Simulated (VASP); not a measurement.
Wanted: the native input for a VASP 6.6.1 run.

```
Task                   : single point
Functional             : PBE
Potentials or basis    : VASP PAW PBE potentials, release 64 (Yb, Hf_pv, Ge_d, Br)
Cutoff                 : 520 eV
k mesh                 : 6 × 6 × 2
Occupations            : gaussian, width 0.1 eV
Spin                   : collinear spin, ferromagnetic start
Starting moments       : [1.0, 0.0, 0.0, 0.0, 0.0] μB
Dipole correction      : no
Further INCAR settings : ALGO = Normal; EDIFF = 1e-07; NBANDS = 43
```

The structure of YbHfGeBr2 lies in POSCAR:

```
YbHfGeBr2
1.0
    4.0916091393      0.0000000000      0.0000000000
   -2.0458045697      3.5434374570      0.0000000000
    0.0000000000      0.0000000000      9.1282672285
Yb Hf Ge Br
1 1 1 2
Direct
    0.6666666667      0.3333333333      0.4308088181
    0.0000000000      0.0000000000      0.7553234623
    0.3333333333      0.6666666667      0.6255027344
    0.3333333333      0.6666666667      0.2448606290
    0.6666666667      0.3333333333      0.9435023462
```

The cell was generated, and may not be a known phase.

One way to write it, as run:

INCAR

```
PREC = Accurate
ENCUT = 520
EDIFF = 1E-7
ISMEAR = 0
SIGMA = 0.1
LREAL = False
LASPH = True
NELM = 150
ALGO = Normal
ISIF = 2
LWAVE = False
LCHARG = False
ISPIN = 2
MAGMOM = 1 0 0 0 0
LORBIT = 11
LMAXMIX = 6
GGA = PE
NBANDS = 43
```

KPOINTS

```
regular mesh
0
Gamma
  6 6 2
```

Potentials or basis: VASP PAW PBE potentials, release 64 (Yb, Hf_pv, Ge_d, Br).

Run with:

```console
$ cat potpaw_PBE.64/Yb/POTCAR potpaw_PBE.64/Hf_pv/POTCAR potpaw_PBE.64/Ge_d/POTCAR potpaw_PBE.64/Br/POTCAR > POTCAR
$ mpirun -np 1 vasp_std > vasp.out
```

It gave:

```
Pressure                                              : 0.0 GPa
Largest force                                         : 0.241 eV/Å
Band gap on the k mesh                                : 0.33 eV (least direct gap 0.34 eV)
Net moment                                            : 0.00 μB per cell
Valence electrons inside the program's atomic spheres : Yb 22.12; Hf 8.09; Ge 12.58; Br 4.91, 4.86
```

Caveat: spin-orbit coupling is left out, which moves the levels of the heavy elements.

Run time: 18 min on 1 thread of AMD EPYC 9R45 96-Core Processor (Zen 5), on a shared host, peak memory 0.38 GiB.
